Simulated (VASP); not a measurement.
Wanted: the native input for a VASP 6.6.1 run.

| Item | Value |
| --- | --- |
| Task | single point |
| Functional | PBE |
| Dispersion | D3(BJ) |
| Potentials or basis | VASP PAW PBE potentials, release 64 (Hf_pv, N) |
| Cutoff | 600 eV |
| k mesh | 16 × 16 × 16 |
| Occupations | gaussian, width 0.1 eV |
| Spin | no spin polarisation |
| Dipole correction | no |
| Further INCAR settings | ALGO = Normal; EDIFF = 1e-06; NBANDS = 14 |

The structure of HfN lies in POSCAR:

```
HfN
1.0
    0.0000000000      2.2584862477      2.2584862477
    2.2584862477      0.0000000000      2.2584862477
    2.2584862477      2.2584862477      0.0000000000
Hf N
1 1
Direct
    0.0000000000      0.0000000000      0.0000000000
    0.5000000000      0.5000000000      0.5000000000
```

The input as run:

INCAR

```
ALGO     = Normal         # electronic algorithm
EDIFF    = 1E-6           # SCF threshold, eV
ENCUT    = 600            # plane-wave cutoff, eV
GGA      = PE             # functional
GGA_COMPAT= False        
ISIF     = 2              # what is computed and relaxed
ISMEAR   = 0              # smearing method
IVDW     = 12             # dispersion correction
LASPH    = True           # aspherical terms in the spheres
LCHARG   = True           # write CHGCAR
LELF     = True           # ELF
LREAL    = False          # projectors in reciprocal space
LVHAR    = True         
LWAVE    = False          # write WAVECAR
NBANDS   = 14             # bands
NELM     = 120            # most SCF steps
PREC     = Accurate       # precision mode
SIGMA    = 0.1            # smearing width, eV
```

KPOINTS

```
k-points
0
Gamma
  16 16 16
```

Potentials or basis: VASP PAW PBE potentials, release 64 (Hf_pv, N).

Command:

```bash
$ cat potpaw_PBE.64/Hf_pv/POTCAR potpaw_PBE.64/N/POTCAR > POTCAR
$ mpirun -np 1 vasp_std > vasp.out
```

Results of the run:

- Pressure: -2.5 GPa
- Band gap on the k mesh: zero (an odd number of electrons rules out a gap without spin polarisation)
- Dispersion energy per atom: -0.386 eV

Caveat: spin-orbit coupling is left out, which moves the levels of the heavy elements; an odd number of electrons without spin polarisation forces a metal; a magnetic or distorted state may lie lower.

It took 39 s on 1 thread of Intel Xeon 8481C (shared host), peak memory 0.21 GiB.
